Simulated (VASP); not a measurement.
# As3I (P4/mmm) in VASP: further runs, part 2 of 2

VASP 6.6.1. The steps go on from the part before.

## 4. Relaxation of cell and atoms, PBE

Contents of INCAR:

```
PREC = Accurate ; ENCUT = 600
EDIFF = 1E-7 ; ISMEAR = 0
SIGMA = 0.1 ; LREAL = False
LASPH = True ; NELM = 60
ALGO = Normal ; ISIF = 3
LWAVE = False ; LCHARG = False
GGA = PE ; IBRION = 2
NSW = 90 ; EDIFFG = -0.04
```

Contents of KPOINTS:

```
regular mesh
0
Gamma
  4 4 6
```

Contents of POSCAR:

```
As3I
1.0
    4.9108450993      0.0000000000      0.0000000000
    0.0000000000      4.9108450993      0.0000000000
    0.0000000000      0.0000000000      3.7000376190
As I
3 1
Direct
    0.0000000000      0.5000000000      0.5000000000
    0.5000000000      0.0000000000      0.5000000000
    0.5000000000      0.5000000000      0.0000000000
    0.0000000000      0.0000000000      0.0000000000
```

Potentials or basis: VASP PAW PBE potentials, release 64 (As, I).

Launch:

```bash
> cat potpaw_PBE.64/As/POTCAR potpaw_PBE.64/I/POTCAR > POTCAR
> mpirun -np 1 vasp_std > vasp.out
```

OUTCAR:

```text
PREC = Accurate
   ENCUT = 600
   EDIFF = 1E-7
   ISMEAR = 0
   LREAL = False
   LASPH = True
   NELM = 60
   ISIF = 3
   GGA = PE
   IBRION = 2
   NSW = 90
   EDIFFG = -0.04

 ion  position               nearest neighbor table
   1  0.000  0.500  0.500-   4 3.07   4 3.07   4 3.07   4 3.07
   2  0.500  0.000  0.500-   4 3.07   4 3.07   4 3.07   4 3.07
   3  0.500  0.500  0.000-
   4  0.000  0.000  0.000-   1 3.07   2 3.07   1 3.07   2 3.07   1 3.07   1 3.07   2 3.07   2 3.07

  LATTYP: Found a simple tetragonal cell.
 ALAT       =     4.9108450993
 C/A-ratio  =     0.7534421356

  Lattice vectors:

 A1 = (   4.9108450993,   0.0000000000,   0.0000000000)
 A2 = (   0.0000000000,   4.9108450993,   0.0000000000)
 A3 = (   0.0000000000,   0.0000000000,   3.7000376190)

[... 187 lines left out ...]
  Total        0.6626089      0.6626089     -1.0089297      0.0000000      0.0000000      0.0000000
  in kB       11.8973233     11.8973233    -18.1156059      0.0000000      0.0000000      0.0000000
  external PRESSURE =       1.8930136 kB  Pullay stress =       0.0000000 kB
[... 101 lines left out ...]
--------------------------------------- Ionic step        4  -------------------------------------------

 number of electron      21.9999998 magnetization

 Free energy of the ion-electron system (eV)
  ---------------------------------------------------
  ext. energy  EPLUGINS =         0.00000000
  ---------------------------------------------------
  free energy    TOTEN  =       -12.78017847 eV

  energy without entropy =      -12.76432259  energy(sigma->0) =      -12.77225053

 E-fermi :   6.5805     XC(G=0): -10.3606

 val. band max:        6.5799614497   @ k =   0.5000   0.5000   0.3333
 cond. band min:       6.7460615407   @ k =   0.5000   0.2500   0.5000
 fundamental gap:      0.1661000910
 Fermi energy:         6.5805243657

 k-point     1 :       0.0000    0.0000    0.0000
  band No.  band energies     occupation
      1      -8.9521      2.00000
      2      -4.9077      2.00000
      3      -3.7086      2.00000
      4      -1.3870      2.00000
      5       0.0293      2.00000
      6       0.0293      2.00000
      7       3.0441      2.00000
      8       4.0605      2.00000
      9       4.0605      2.00000
     10       6.7742      0.00615
     11       7.5238      0.00000
     12       8.9470      0.00000
     13       8.9470      0.00000
     14       9.7204      0.00000
[... 444 lines left out ...]
  FREE ENERGIE OF THE ION-ELECTRON SYSTEM (eV)
  ---------------------------------------------------
  free  energy   TOTEN  =       -12.7801784738 eV

  energy  without entropy=      -12.7643225949  energy(sigma->0) =      -12.77225053

 reached required accuracy - stopping structural energy minimisation
```

OSZICAR:

```text
N       E                     dE             d eps       ncg     rms          rms(c)
DAV:   1     0.954009897454E+02    0.95401E+02   -0.97393E+03   720   0.138E+03
DAV:   2    -0.723916530022E+01   -0.10264E+03   -0.10090E+03  1000   0.184E+02
DAV:   3    -0.128430585686E+02   -0.56039E+01   -0.55417E+01   867   0.456E+01
DAV:   4    -0.129350904419E+02   -0.92032E-01   -0.91058E-01   975   0.568E+00
[... 32 lines left out ...]
DAV:   2    -0.127802118324E+02    0.89396E-04   -0.43721E-04   818   0.128E-01    0.348E-02
DAV:   3    -0.127801820131E+02    0.29819E-04   -0.71773E-05   797   0.461E-02    0.194E-02
DAV:   4    -0.127801784279E+02    0.35852E-05   -0.77947E-06   839   0.168E-02    0.183E-02
DAV:   5    -0.127801784343E+02   -0.63523E-08   -0.10380E-06   777   0.626E-03    0.539E-03
DAV:   6    -0.127801784738E+02   -0.39526E-07   -0.12014E-07   416   0.209E-03
   4 F= -.12780178E+02 E0= -.12772251E+02  d E =-.176076E-01
```

CONTCAR:

```text
As3I
   1.00000000000000
     4.9771641808410747    0.0000000000000000    0.0000000000000000
     0.0000000000000000    4.9771641808410747   -0.0000000000000000
     0.0000000000000000    0.0000000000000000    3.6239538521114776
  As              I
     3     1
Direct
     0.0000000000000000    0.5000000000000000    0.5000000000000000
     0.5000000000000000    0.0000000000000000    0.5000000000000000
     0.5000000000000000    0.5000000000000000    0.0000000000000000
     0.0000000000000000    0.0000000000000000    0.0000000000000000

  0.00000000E+00  0.00000000E+00  0.00000000E+00
  0.00000000E+00  0.00000000E+00  0.00000000E+00
  0.00000000E+00  0.00000000E+00  0.00000000E+00
  0.00000000E+00  0.00000000E+00  0.00000000E+00
```

Run time: 81 s. Hardware: 1 thread of Intel Xeon Platinum 8488C (Sapphire Rapids), shared host; peak memory 0.24 GiB.

Results:

```yaml
Free_energy: -12.7802 eV
Relaxed_volume: 22.44 Å³/atom
Relaxed_cell: a = 4.977 Å, b = 4.977 Å, c = 3.624 Å, α = 90.00°, β = 90.00°, γ = 90.00°
Space_group_after_relaxing_to_0.1_Å: P4/mmm (No. 123)
Energy_gained_by_relaxing: 4.4 meV/atom
Ionic_steps: 4
Pressure_after_relaxing: -0.2 GPa
Band_gap_on_the_k_mesh: zero (bands 11 and 12 overlap by 2.49 eV)
```

The path:
| step | energy change (eV) | largest force (eV/Å) | pressure (GPa) | volume (Å³) |
| --- | --- | --- | --- | --- |
| 1 | 0.0000 | 0.0000 | 0.19 | 89.23 |
| 2 | -0.0151 | 0.0000 | -0.08 | 89.56 |
| 3 | -0.0175 | 0.0000 | -0.15 | 89.73 |
| 4 | -0.0176 | 0.0000 | -0.17 | 89.77 |

Final structure:
```
CELL_PARAMETERS angstrom
4.97716 0.00000 0.00000
0.00000 4.97716 0.00000
0.00000 0.00000 3.62395
ATOMIC_POSITIONS crystal
As 0.00000 0.50000 0.50000
As 0.50000 0.00000 0.50000
As 0.50000 0.50000 0.00000
I 0.00000 0.00000 0.00000
```

Caveat: spin-orbit coupling is left out, which moves the levels of the heavy elements.

## 5. Overview

| task | cell | k mesh | cutoff (eV) | gap on the mesh (eV) | pressure (GPa) |
| --- | --- | --- | --- | --- | --- |
| single point | a = 4.911, b = 4.911, c = 3.700 Å, 4 atoms | 4 × 4 × 4 | 520 | none | -0.1 |
| single point | a = 4.984, b = 4.984, c = 3.610 Å, 4 atoms | 4 × 4 × 6 | 520 | none | -0.1 |
| relaxation of cell and atoms | relaxed from a = 4.911, b = 4.911, c = 3.700 Å, 4 atoms | 4 × 4 × 6 | 600 | none | -0.2 |

Alike in all rows: level PBE; potentials or basis VASP PAW PBE potentials, release 64 (As, I); no spin polarisation; smearing gaussian 0.1 eV.

Caveats: some runs use coarse meshes; spin-orbit coupling is left out, which moves the levels of the heavy elements.

Total energies depend on the potentials used, so only differences within one code and one set of settings carry meaning.

The gap in the log of VASP goes by the Fermi energy; the results here count the filled bands.